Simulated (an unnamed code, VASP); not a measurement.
## One calculation of SiC20, two programs

The input INCAR:

```
SYSTEM = SiC20
ALGO = Normal ; DIPOL = 0.5 0.5 0.306
EDIFF = 1E-7 ; ENCUT = 520
GGA = PE ; IDIPOL = 3
ISIF = 2 ; ISMEAR = 0
IVDW = 12 ; LASPH = .True.
LCHARG = .True. ; LDIPOL = .True.
LELF = .True. ; LREAL = Auto
LVACPOTAV = .True. ; LVHAR = .True.
LWAVE = .False. ; NBANDS = 58
NELM = 100 ; PREC = Accurate
SIGMA = 0.1
```

The input KPOINTS:

```
k-points
0
Gamma
  6 4 1
  0 0 0
```

The input POSCAR:

```
SiC20
1.0
    4.9300510483      0.0000000000      0.0000000000
   -1.2325127621      7.0736882673      0.0000000000
    0.0000000000      0.0000000000     22.1293523549
C Si
20 1
Direct
    0.3858166895      0.5432667578      0.1807554029
    0.8858166895      0.5432667578      0.1807554029
    0.2722014076      0.0888056305      0.2267404590
    0.7722014076      0.0888056305      0.2267404590
    0.4009962183      0.6039848731      0.2420688497
    0.9009962183      0.6039848731      0.2420688497
    0.0297911243      0.1191644973      0.2573972018
    0.5297911243      0.1191644973      0.2573972018
    0.1585861258      0.6343445031      0.2727255152
    0.6585861258      0.6343445031      0.2727255152
    0.0461074868      0.1844301691      0.3199090572
    0.5461074868      0.1844301691      0.3199090572
    0.1537589873      0.6150359018      0.3368154657
    0.6537589873      0.6150359018      0.3368154657
    0.3084764848      0.2339064522      0.3480645378
    0.8084764848      0.2339064522      0.3480645378
    0.3880568074      0.5522270554      0.3629961795
    0.8880568074      0.5522270554      0.3629961795
    0.3445502047      0.3782016492      0.3944694004
    0.8445502047      0.3782016492      0.3944694004
    0.5945502047      1.1282016492      0.5481114928
```

Input for the unnamed code:

```yaml
crystal:
  lattice:
    - [4.9300510483, 0.0, 0.0]
    - [-1.2325127621, 7.0736882673, 0.0]
    - [0.0, 0.0, 22.1293523549]
  atoms:
    - { symbol: C, position: [0.3858166895, 0.5432667578, 0.1807554029] }
    - { symbol: C, position: [0.8858166895, 0.5432667578, 0.1807554029] }
    - { symbol: C, position: [0.2722014076, 0.0888056305, 0.226740459] }
    - { symbol: C, position: [0.7722014076, 0.0888056305, 0.226740459] }
    - { symbol: C, position: [0.4009962183, 0.6039848731, 0.2420688497] }
    - { symbol: C, position: [0.9009962183, 0.6039848731, 0.2420688497] }
    - { symbol: C, position: [0.0297911243, 0.1191644973, 0.2573972018] }
    - { symbol: C, position: [0.5297911243, 0.1191644973, 0.2573972018] }
    - { symbol: C, position: [0.1585861258, 0.6343445031, 0.2727255152] }
    - { symbol: C, position: [0.6585861258, 0.6343445031, 0.2727255152] }
    - { symbol: C, position: [0.0461074868, 0.1844301691, 0.3199090572] }
    - { symbol: C, position: [0.5461074868, 0.1844301691, 0.3199090572] }
    - { symbol: C, position: [0.1537589873, 0.6150359018, 0.3368154657] }
    - { symbol: C, position: [0.6537589873, 0.6150359018, 0.3368154657] }
    - { symbol: C, position: [0.3084764848, 0.2339064522, 0.3480645378] }
    - { symbol: C, position: [0.8084764848, 0.2339064522, 0.3480645378] }
    - { symbol: C, position: [0.3880568074, 0.5522270554, 0.3629961795] }
    - { symbol: C, position: [0.8880568074, 0.5522270554, 0.3629961795] }
    - { symbol: C, position: [0.3445502047, 0.3782016492, 0.3944694004] }
    - { symbol: C, position: [0.8445502047, 0.3782016492, 0.3944694004] }
    - { symbol: Si, position: [0.5945502047, 1.1282016492, 0.5481114928] }
basis:
  ecutwfc: 420
kpoints:
  mp_grid: { grid: [6, 4, 1] }
hamiltonian:
  xc: pbe
  pseudopotentials: { kind: paw, paw: { folder: soft_1 } }
  dispersion: d3bj
scf:
  occupations: { method: gaussian, width: 0.1 }
output:
  forces: true
  eigenvalues: true
efield:
  axis: 3
  dipole_correction: true
  ramp_width: 0.04
```

Alike in both runs: task single point; functional PBE; dispersion D3(BJ); k mesh 6 × 4 × 1; occupations gaussian, width 0.1 eV; no spin polarisation.

|  | VASP | unnamed code |
| --- | --- | --- |
| version | VASP 6.6.1 | unnamed code |
| potentials or method | VASP PAW PBE potentials, release 64 (C, Si) | scalar-relativistic, plane waves, PAW |
| plane-wave cutoff (eV) | 520 | 420 |
| valence electrons in the cell | 84 | 84 |

The unnamed code gave:

```
gap on the k mesh at the Fermi level (eV)  : none
rms of the force components (eV/Å)         : 0.739
work function, face that differs most (eV) : 4.11
```

What did VASP give for the same quantities?

gap on the k mesh at the Fermi level (eV): none; rms of the force components (eV/Å): 0.729; work function, face that differs most (eV): 4.11.

Atom by atom the forces differ by 0.020 eV/Å (rms over components). A gap of «none» marks a metal or a gap that the smearing closes. The unnamed code's warnings: vacuum below fermi.

Run times:

- unnamed code: 49 s of wall time on 4 threads of an Intel Xeon Platinum 8488C (Sapphire Rapids), started by `dft run input.yaml --threads 4 --pin off --max-ram 12288MiB --backend cpu --events-out ev --progress --plain --runs-dir out`.

Each time is that of a single run on a shared host, so it is rough. A run may also have computed things that aren't shown. The unnamed code was a development build. These times show the scale of the cost.
